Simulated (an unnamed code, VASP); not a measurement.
**PtSe2 in VASP and in the unnamed code**

File INCAR:

```
ALGO     = Normal         # electronic algorithm
EDIFF    = 1E-7           # SCF threshold, eV
EDIFFG   = -0.002         # ionic threshold
ENCUT    = 500            # plane-wave cutoff, eV
GGA      = PE             # functional
GGA_COMPAT= F            
IBRION   = 2              # ionic algorithm
ISIF     = 3              # what is computed and relaxed
ISMEAR   = 1              # smearing method
IVDW     = 12             # dispersion correction
LASPH    = T              # aspherical terms in the spheres
LCHARG   = F              # write CHGCAR
LREAL    = F              # projectors in reciprocal space
LWAVE    = F              # write WAVECAR
NELM     = 120            # most SCF steps
NELMIN   = 4            
NSW      = 100            # ionic steps
PREC     = Accurate       # precision mode
SIGMA    = 0.2            # smearing width, eV
```

The input KPOINTS:

```
k-points
0
Gamma
  15 15 10
```

Contents of POSCAR:

```
PtSe2
1.0
    3.7644458747      0.0000000000      0.0000000000
   -1.8822229373      3.2601057586      0.0000000000
    0.0000000000      0.0000000000      4.8652984111
Pt Se
1 2
Direct
    0.0000000000      0.0000000000      0.0000000000
    0.3333333333      0.6666666667      0.2644373554
    0.6666666667      0.3333333333      0.7355626446
```

Input for the unnamed code:

```yaml
crystal:
  lattice:
    - [3.7644458747, 0.0, 0.0]
    - [-1.8822229373, 3.2601057586, 0.0]
    - [0.0, 0.0, 4.8652984111]
  atoms:
    - { symbol: Pt, position: [0.0, 0.0, 0.0] }
    - { symbol: Se, position: [0.3333333333, 0.6666666667, 0.2644373554] }
    - { symbol: Se, position: [0.6666666667, 0.3333333333, 0.7355626446] }
basis:
  ecutwfc: 420
kpoints:
  mp_grid: { grid: [15, 15, 10] }
hamiltonian:
  xc: pbe
  dispersion: d3bj
  pseudopotentials: { kind: paw }
scf:
  occupations: { method: methfessel_paxton, width: 0.2 }
output:
  forces: true
  stress: true
  eigenvalues: true
  write_density: true
  write_potential: true
  elf: true
  volumetric_format: npy
relax:
  adjacent_minimum: "off"
  f_tol: 0.002
  max_steps: 80
  cell: { stress_tol: 0.02 }
```

Alike in both runs: task relaxation of cell and atoms; functional PBE; dispersion D3(BJ); k mesh 15 × 15 × 10; occupations methfessel-paxton of order 1, width 0.2 eV; no spin polarisation.

|  | VASP | unnamed code |
| --- | --- | --- |
| version | VASP 6.6.1 | unnamed code |
| potentials or method | VASP PAW PBE potentials, release 64 (Pt, Se) | scalar-relativistic, plane waves, PAW |
| plane-wave cutoff (eV) | 500 | 420 |
| valence electrons in the cell | 22 | 50 |

|  | VASP | unnamed code | unnamed code less VASP |
| --- | --- | --- | --- |
| gap on the k mesh at the Fermi level, each at its own relaxed structure (eV) | none | none | - |
| relaxed volume (Å³/atom) | 19.78 | 19.80 | +0.017 |
| relaxed length of the cell vector where the two differ most in proportion (Å) | 4.816 | 4.820 | +0.0038 |

A gap of «none» marks a metal or a gap that the smearing closes. VASP's potentials hold 22 valence electrons a cell and the unnamed code's 50, so a difference there can come from the potentials and not from the codes.

Spin-orbit coupling is off throughout.

Run times:

- unnamed code: 135 s of wall time on 1 thread of an Arm Neoverse V1, started by `dft run input.yaml --threads 1 --pin off --max-ram 3072MiB --backend cpu --events-out ev --progress --plain --runs-dir out`.

Each run was timed once on a host shared with other jobs, which can slow it. The unnamed code's time covers its whole relaxation, of 6 steps. The unnamed code was a development build.
